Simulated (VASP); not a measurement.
# Te2MoF in VASP: single point with PBE+D3(BJ)

Aim: the single point of Te2MoF with PBE+D3(BJ).

Program: VASP 6.6.1. These are calculated values, not measurements. Logs are shortened: lines on timing, memory, paths and dates and some standing lists are left out, and cuts for length are marked.

### 1 The cell of the first run

The cell holds a slab with vacuum, 4 atoms: a = 3.444 Å, b = 3.444 Å, c = 19.255 Å, α = 90.00°, β = 90.00°, γ = 120.00°.

### 2 Single point, PBE+D3(BJ), collinear spin

INCAR reads:

```
SYSTEM = Te2MoF
ALGO     = Normal         ! electronic algorithm
DIPOL    = 0.5 0.5 0.349
EDIFF    = 1E-6           ! SCF threshold, eV
ENCUT    = 520            ! plane-wave cutoff, eV
GGA      = PE             ! functional
GGA_COMPAT= .False.      
IDIPOL   = 3            
ISIF     = 2              ! what is computed and relaxed
ISMEAR   = 0              ! smearing method
ISPIN    = 2              ! spin polarisation
IVDW     = 12             ! dispersion correction
LASPH    = .True.         ! aspherical terms in the spheres
LCHARG   = .True.         ! write CHGCAR
LDIPOL   = .True.       
LELF     = .True.         ! ELF
LMAXMIX  = 4              ! l up to which the mixer works
LORBIT   = 11             ! projections on sites
LREAL    = .False.        ! projectors in reciprocal space
LVACPOTAV= .True.       
LVHAR    = .True.       
LWAVE    = .False.        ! write WAVECAR
MAGMOM   = 0 0 0 1        ! initial moments
NBANDS   = 28             ! bands
NELM     = 200            ! most SCF steps
NELMDL   = -8           
PREC     = Accurate       ! precision mode
SIGMA    = 0.1            ! smearing width, eV
```

KPOINTS reads:

```
k-points
0
Gamma
  9 9 1
  0 0 0
```

POSCAR reads:

```
Te2MoF
1.0
    3.4444289566      0.0000000000      0.0000000000
   -1.7222144783      2.9829629779      0.0000000000
    0.0000000000      0.0000000000     19.2553066880
Mo Te F
1 2 1
Direct
    0.0000000000      0.0000000000      0.3052484928
    0.3333333333      0.6666666667      0.4027620444
    0.6666666667      0.3333333333      0.2077349411
    0.5000000000      1.3333333333      0.4819480287
```

Potentials or basis: VASP PAW PBE potentials, release 64 (Mo_sv, Te, F).

Run with:

```sh
$ cat potpaw_PBE.64/Mo_sv/POTCAR potpaw_PBE.64/Te/POTCAR potpaw_PBE.64/F/POTCAR > POTCAR
$ mpirun -np 1 vasp_std > vasp.out
```

OUTCAR:

```text
SYSTEM = Te2MoF
   EDIFF = 1E-6
   ENCUT = 520
   GGA = PE
   ISIF = 2
   ISMEAR = 0
   ISPIN = 2
   IVDW = 12
   LASPH = .True.
   LORBIT = 11
   LREAL = .False.
   NELM = 200
   NELMDL = -8
   PREC = Accurate
 IVDW          = 12

 ion  position               nearest neighbor table
   1  0.000  0.000  0.305-   2 2.74   2 2.74   2 2.74   3 2.74   3 2.74   3 2.74
   2  0.333  0.667  0.403-   4 2.15   4 2.57   1 2.74   1 2.74   1 2.74
   3  0.667  0.333  0.208-   1 2.74   1 2.74   1 2.74
   4  0.500  0.333  0.482-   2 2.15   2 2.57

  LATTYP: Found a hexagonal cell.
 ALAT       =     3.4444289566
 C/A-ratio  =     5.5902754653

  Lattice vectors:

 A1 = (   3.4444289566,   0.0000000000,   0.0000000000)
 A2 = (  -1.7222144783,   2.9829629779,   0.0000000000)
 A3 = (   0.0000000000,   0.0000000000,  19.2553066880)

Analysis of symmetry for initial positions (statically):
=====================================================================
 Subroutine PRICEL returns:
 Original cell was already a primitive cell.

 Routine SETGRP: Setting up the symmetry group for a
 hexagonal supercell.

 Subroutine GETGRP returns: Found  1 space group operations
 (whereof  1 operations were pure point group operations)
 out of a pool of 24 trial point group operations.

The static configuration has the point symmetry C_1 .

Analysis of symmetry for dynamics (positions and initial velocities):
=====================================================================
 Subroutine PRICEL returns:
 Original cell was already a primitive cell.

 Routine SETGRP: Setting up the symmetry group for a
 hexagonal supercell.

 Subroutine GETGRP returns: Found  1 space group operations
 (whereof  1 operations were pure point group operations)
 out of a pool of 24 trial point group operations.

The dynamic configuration has the point symmetry C_1 .

Analysis of structural, dynamic, and magnetic symmetry:
=====================================================================
 Subroutine PRICEL returns:
 Original cell was already a primitive cell.

 Routine SETGRP: Setting up the symmetry group for a
 hexagonal supercell.

 Subroutine GETGRP returns: Found  1 space group operations
 (whereof  1 operations were pure point group operations)
 out of a pool of 24 trial point group operations.

The overall configuration has the point symmetry C_1 .

 Subroutine INISYM returns: Found  1 space group operations
 (whereof  1 operations are pure point group operations),
 and found     1 'primitive' translations

----------------------------------------------------------------------------------------

                                     Primitive cell

  volume of cell :     197.8407

  direct lattice vectors                    reciprocal lattice vectors
     3.444428957  0.000000000  0.000000000     0.290323886  0.167618574  0.000000000
    -1.722214478  2.982962978  0.000000000     0.000000000  0.335237148  0.000000000
     0.000000000  0.000000000 19.255306688     0.000000000  0.000000000  0.051933735

  length of vectors
     3.444428957  3.444428957 19.255306688     0.335237148  0.335237148  0.051933735

  position of ions in fractional coordinates (direct lattice)
     0.000000000  0.000000000  0.305248493
     0.333333333  0.666666667  0.402762044
     0.666666667  0.333333333  0.207734941
     0.500000000  0.333333333  0.481948029

  ion indices of the primitive-cell ions
   primitive index   ion index
                 1           1
                 2           2
                 3           3
                 4           4

----------------------------------------------------------------------------------------

 KPOINTS: k-points

Automatic generation of k-mesh.
 Grid dimensions read from file:
 generate k-points for:    9    9    1

 Generating k-lattice:

  Cartesian coordinates                     Fractional coordinates (reciprocal lattice)
     0.032258210  0.018624286  0.000000000     0.111111111 -0.000000000  0.000000000
     0.000000000  0.037248572  0.000000000     0.000000000  0.111111111  0.000000000
     0.000000000  0.000000000  0.051933735     0.000000000  0.000000000  1.000000000

  Length of vectors
     0.037248572  0.037248572  0.051933735

  Shift w.r.t. Gamma in fractional coordinates (k-lattice)
     0.000000000  0.000000000  0.000000000

 Subroutine IBZKPT returns following result:
 ===========================================

 Found     41 irreducible k-points:

 Following reciprocal coordinates:
            Coordinates               Weight
  0.000000  0.000000  0.000000      1.000000
  0.111111  0.000000  0.000000      2.000000
  0.000000  0.111111  0.000000      2.000000
 -0.111111  0.111111  0.000000      2.000000
  0.222222  0.000000  0.000000      2.000000
  0.000000  0.222222  0.000000      2.000000
[... 16 lines left out ...]
  0.333333  0.111111  0.000000      2.000000
 -0.111111  0.444444  0.000000      2.000000
 [... further k-points ...]
   k-points           NKPTS =     41   k-points in BZ     NKDIM =     41   number of bands    NBANDS=     28
   number of dos      NEDOS =    301   number of ions     NIONS =      4
   total plane-waves  NPLWV = 112896
   dimension x,y,z NGX =    28 NGY =   28 NGZ =  144
   dimension x,y,z NGXF=    56 NGYF=   56 NGZF=  288
   ions per type =               1   2   1
   NGX,Y,Z   is equivalent  to a cutoff of  13.51, 13.51, 12.43 a.u.
   NGXF,Y,Z  is equivalent  to a cutoff of  27.03, 27.03, 24.87 a.u.
 SYSTEM =  Te2MoF
   PREC   = accura    normal or accurate (medium, high low for compatibility)
   ISTART =      0    job   : 0-new  1-cont  2-samecut
   ICHARG =      2    charge: 1-file 2-atom 10-const
   ISPIN  =      2    spin polarized calculation?
   LNONCOLLINEAR =      F non collinear calculations
   LSORBIT =      F    spin-orbit coupling
   LASPH  =      T    aspherical Exc in radial PAW
   ENCUT  =  520.0 eV  38.22 Ry    6.18 a.u.   6.40  6.40 35.80*2*pi/ulx,y,z
   NELM   =    200;   NELMIN=  2; NELMDL= -8     # of ELM steps
   EDIFF  = 0.1E-05   stopping-criterion for ELM
   LREAL  =      F    real-space projection
   EDIFFG = 0.1E-04   stopping-criterion for IOM
   NSW    =      0    number of steps for IOM
   IBRION =     -1    ionic relax: 0-MD 1-quasi-New 2-CG
   NFREE  =      0    steps in history (QN), initial steepest desc. (CG)
   ISIF   =      2    stress and relaxation
   ISYM   =      2    0-nonsym 1-usesym 2-fastsym
   POTIM  = 0.5000    time-step for ionic-motion
   TEBEG  =    0.0;   TEEND  =   0.0 temperature during run
   PSTRESS=    0.0 pullay stress
   NELECT =      33.0000    total number of electrons
   NUPDOWN=      -1.0000    fix difference up-down
   EMIN   =  10.00;   EMAX   =-10.00  energy-range for DOS
   EFERMI =   0.00;   METHOD = LEGACY
   ISMEAR =     0;   SIGMA  =   0.10  broadening in eV -4-tet -1-fermi 0-gaus
   EFERMI_NEDOS =   21; number of points for ismear=-14 and -15
   IALGO  =     38    algorithm
   IMIX   =      4    mixing-type and parameters
     AMIX     =   0.40;   BMIX     =  1.00
     AMIX_MAG =   1.60;   BMIX_MAG =  1.00
  volume/ion in A,a.u.               =      49.46       333.77
  Fermi-wavevector in a.u.,A,eV,Ry     =   0.901172  1.702968 11.049438  0.812111
  Thomas-Fermi vector in A             =   2.024220
   LORBIT       =     11    0 simple, 1 ext, 2 COOP (PROOUT), +10 PAW based schemes
   GGA     = PE    functional components
   LHFCALC =     F    Hartree Fock is set to
   AEXX    =    0.0000 exact exchange contribution
   IVDW    =    12    specifies the selected vdW correction
   LEPSILON=     F    determine dielectric tensor
   LRPA    =     F    only Hartree local field effects (RPA)
 spin polarized calculation
 Gauss-broadening in eV      SIGMA  =   0.10
  energy-cutoff  :      520.00
  volume of cell :      197.84
 maximum number of plane-waves:      5371
 NGX is ok and might be reduce to    28
   NGX = 13   NGY = 13   NGZ = 71

 dipolmoment           0.000000      0.000000     -0.108425 electrons x Angstroem

 number of electron      33.0000001 magnetization       0.0000767

 dipolmoment           0.000000      0.000000      0.203204 electrons x Angstroem

 Free energy of the ion-electron system (eV)
  ---------------------------------------------------
  ext. energy  EPLUGINS =         0.00000000
  ---------------------------------------------------
  free energy    TOTEN  =       -20.78814791 eV

  energy without entropy =      -20.77458358  energy(sigma->0) =      -20.78136575

 E-fermi :  -0.2807     XC(G=0):  -4.8580

 val. band max:       -0.3056263961   @ k =   0.4444   0.4444   0.0000
 cond. band min:      -0.2633442316   @ k =  -0.4444   0.3333   0.0000
 fundamental gap:      0.0422821646
 Fermi energy:        -0.2807401637

 spin component 1

 k-point     1 :       0.0000    0.0000    0.0000
  band No.  band energies     occupation
      1     -61.4204      1.00000
      2     -35.5829      1.00000
      3     -35.4584      1.00000
      4     -35.4518      1.00000
      5     -22.6727      1.00000
      6     -13.6672      1.00000
[... 20 lines left out ...]
     27       8.2009      0.00000
[... 691 lines left out ...]
      6     -11.8280      1.00000
[... 20 lines left out ...]
     27       8.1493      0.00000
     28       8.7761      0.00000

 [... further k-points ...]

 spin component 2

 k-point     1 :       0.0000    0.0000    0.0000
  band No.  band energies     occupation
      1     -61.4204      1.00000
      2     -35.5829      1.00000
      3     -35.4584      1.00000
      4     -35.4518      1.00000
      5     -22.6727      1.00000
      6     -13.6672      1.00000
[... 20 lines left out ...]
     27       8.2675      0.00000
[... 691 lines left out ...]
      6     -11.8280      1.00000
[... 20 lines left out ...]
     27       8.1548      0.00000
     28       8.7845      0.00000

 [... further k-points ...]

------------------------ aborting loop because EDIFF is reached ----------------------------------------

 Edisp (eV)   -1.33921

 E8    (eV) :    -0.6338

  FORCE on cell =-STRESS in cart. coord.  units (eV):
  Direction    XX          YY          ZZ          XY          YZ          ZX
  --------------------------------------------------------------------------------------
  -------------------------------------------------------------------------------------
  Total       0.74590     0.53637     0.45902    -0.56798     0.28681     0.96566
  in kB       6.04052     4.34372     3.71729    -4.59969     2.32267     7.82024
  external pressure =        4.70 kB  Pullay stress =        0.00 kB

 VOLUME and BASIS-vectors are now :
 -----------------------------------------------------------------------------
  energy-cutoff  :      520.00
  volume of cell :      197.84
      direct lattice vectors                 reciprocal lattice vectors
     3.444428957  0.000000000  0.000000000     0.290323886  0.167618574  0.000000000
    -1.722214478  2.982962978  0.000000000     0.000000000  0.335237148  0.000000000
     0.000000000  0.000000000 19.255306688     0.000000000  0.000000000  0.051933735

 POSITION                                       TOTAL-FORCE (eV/Angst)
 -----------------------------------------------------------------------------------
      0.00000      0.00000      5.87765        -0.683295      0.146220     -1.112342
     -0.00000      1.98864      7.75531         0.398968     -0.232857      0.741822
      1.72221      0.99432      4.00000         0.142156     -0.081489      0.406366
      1.14814      0.99432      9.28006         0.142171      0.168127     -0.035846
 -----------------------------------------------------------------------------------
    total drift:                               -0.000323      0.000352     -0.000497

  FREE ENERGIE OF THE ION-ELECTRON SYSTEM (eV)
  ---------------------------------------------------
  free  energy   TOTEN  =       -22.1273545766 eV

  energy  without entropy=      -22.1137902484  energy(sigma->0) =      -22.12057241

 vacuum level on the upper side and lower side of the slab         7.342         3.763

 total charge

# of ion       s       p       d       tot
------------------------------------------
    1        2.264   6.143   3.987  12.393
    2        1.443   1.723   0.124   3.290
    3        1.389   1.951   0.066   3.406
    4        1.755   4.263   0.000   6.018
--------------------------------------------------
tot          6.851  14.080   4.176  25.107

 magnetization (x)

# of ion       s       p       d       tot
------------------------------------------
    1        0.000   0.000   0.000   0.000
    2        0.000   0.000   0.000   0.000
    3        0.000   0.000   0.000   0.000
    4       -0.000   0.000   0.000   0.000
--------------------------------------------------
tot          0.000   0.000   0.000   0.000
```

Run time: 31 min. Hardware: 1 thread of Intel Xeon 8259CL, shared host; peak memory 0.66 GiB.

What came out:

```
Free energy                                           : -22.1274 eV
Largest force                                         : 1.314 eV/Å
Net moment                                            : 0.00 μB per cell
Valence electrons inside the program's atomic spheres : Mo 12.39; Te 3.29, 3.41; F 6.02
Dispersion energy per atom                            : -0.335 eV
```

Forces on the atoms (eV/Å):
```
Mo  -0.683  0.146 -1.112
Te   0.399 -0.233  0.742
Te   0.142 -0.081  0.406
F    0.142  0.168 -0.036
```

Caveat: spin-orbit coupling is left out, which moves the levels of the heavy elements.
